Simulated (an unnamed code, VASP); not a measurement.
## Hf3N4: VASP beside the unnamed code

The input INCAR:

```
SYSTEM = Hf3N4
  ALGO = Normal
  EDIFF = 1E-7
  EDIFFG = -0.02
  ENCUT = 520
  GGA = PE
  GGA_COMPAT = .FALSE.
  IBRION = 2
  ISIF = 2
  ISMEAR = -1
  KPAR = 4
  LASPH = .TRUE.
  LCHARG = .FALSE.
  LREAL = .FALSE.
  LWAVE = .FALSE.
  NELM = 120
  NELMIN = 4
  NSW = 80
  PREC = Accurate
  SIGMA = 0.02
```

The input KPOINTS:

```
k-points
0
G
  6 6 6
  0 0 0
```

The input POSCAR:

```
Hf3N4
1.0
   -3.3726893884      3.3726893884      3.3726893884
    3.3726893884     -3.3726893884      3.3726893884
    3.3726893884      3.3726893884     -3.3726893884
Hf N
6 8
Direct
    0.2500000000      0.6250000000      0.3750000000
    0.3750000000      0.2500000000      0.6250000000
    0.7500000000      0.8750000000      0.1250000000
    0.1250000000      0.7500000000      0.8750000000
    0.6250000000      0.3750000000      0.2500000000
    0.8750000000      0.1250000000      0.7500000000
    0.1355620488      0.1355620488      0.1355620488
    0.8644379512      0.5000000000      0.0000000000
    0.5000000000      0.0000000000      0.3644379512
    0.0000000000      0.8644379512      0.5000000000
    0.3644379512      0.5000000000      0.0000000000
    0.6355620488      0.6355620488      0.6355620488
    0.0000000000      0.3644379512      0.5000000000
    0.5000000000      0.0000000000      0.8644379512
```

Input for the unnamed code:

```yaml
crystal:
  lattice:
    - [-3.3726893884, 3.3726893884, 3.3726893884]
    - [3.3726893884, -3.3726893884, 3.3726893884]
    - [3.3726893884, 3.3726893884, -3.3726893884]
  atoms:
    - { symbol: Hf, position: [0.25, 0.625, 0.375] }
    - { symbol: Hf, position: [0.375, 0.25, 0.625] }
    - { symbol: Hf, position: [0.75, 0.875, 0.125] }
    - { symbol: Hf, position: [0.125, 0.75, 0.875] }
    - { symbol: Hf, position: [0.625, 0.375, 0.25] }
    - { symbol: Hf, position: [0.875, 0.125, 0.75] }
    - { symbol: "N", position: [0.1355620488, 0.1355620488, 0.1355620488] }
    - { symbol: "N", position: [0.8644379512, 0.5, 0.0] }
    - { symbol: "N", position: [0.5, 0.0, 0.3644379512] }
    - { symbol: "N", position: [0.0, 0.8644379512, 0.5] }
    - { symbol: "N", position: [0.3644379512, 0.5, 0.0] }
    - { symbol: "N", position: [0.6355620488, 0.6355620488, 0.6355620488] }
    - { symbol: "N", position: [0.0, 0.3644379512, 0.5] }
    - { symbol: "N", position: [0.5, 0.0, 0.8644379512] }
kpoints:
  mp_grid: { grid: [6, 6, 6] }
scf:
  occupations: { method: fermi_dirac, width: 0.02 }
hamiltonian:
  xc: pbe
  pseudopotentials: { kind: paw }
output:
  forces: true
  stress: true
  populations: true
  efg:
    quadrupole_moments_barn: { Hf: 3.365, "N": 0.02044 }
    contact_densities: true
relax:
  f_tol: 0.02
  max_steps: 60
```

Change from the starting cell: volume scaled by 1.02, ions relaxed.

Alike in both runs: task relaxation of the atoms; functional PBE; k mesh 6 × 6 × 6; occupations fermi-dirac, width 0.02 eV; no spin polarisation.

|  | VASP | unnamed code |
| --- | --- | --- |
| version | VASP 6.6.1 | unnamed code |
| potentials or method | VASP PAW PBE potentials, release 64 (Hf_pv, N) | plane-wave PAW, scalar-relativistic |
| plane-wave cutoff (eV) | 520 | 420 |
| valence electrons in the cell | 100 | 196 |

```tsv
	VASP	unnamed code	unnamed code less VASP
gap on the k mesh at the Fermi level, each at its own relaxed structure (eV)	1.03	1.03	+0.006
```

VASP's potentials hold 100 valence electrons a cell and the unnamed code's 196, so a difference there can come from the potentials and not from the codes. The unnamed code's warnings: stress scf threshold loose.

Neither program's run includes spin-orbit coupling.

How long it took:

|  | VASP | unnamed code |
| --- | --- | --- |
| wall time | not given | 28 s |
| run on | 4 cores (one MPI rank each) | 4 threads |
| processor | Intel Xeon Platinum 8259CL (Skylake/Cascade Lake) | Arm Neoverse V1 |
| launch command | `mpirun -np 4 vasp_std > vasp.out` | `dft run input.yaml --threads 4 --pin off --max-ram 8192MiB --backend cpu --events-out ev --progress --plain --runs-dir out` |

Each run was timed once on a shared host, so it is rough. The unnamed code's time covers its whole relaxation, of 3 steps. The unnamed code was a development build.
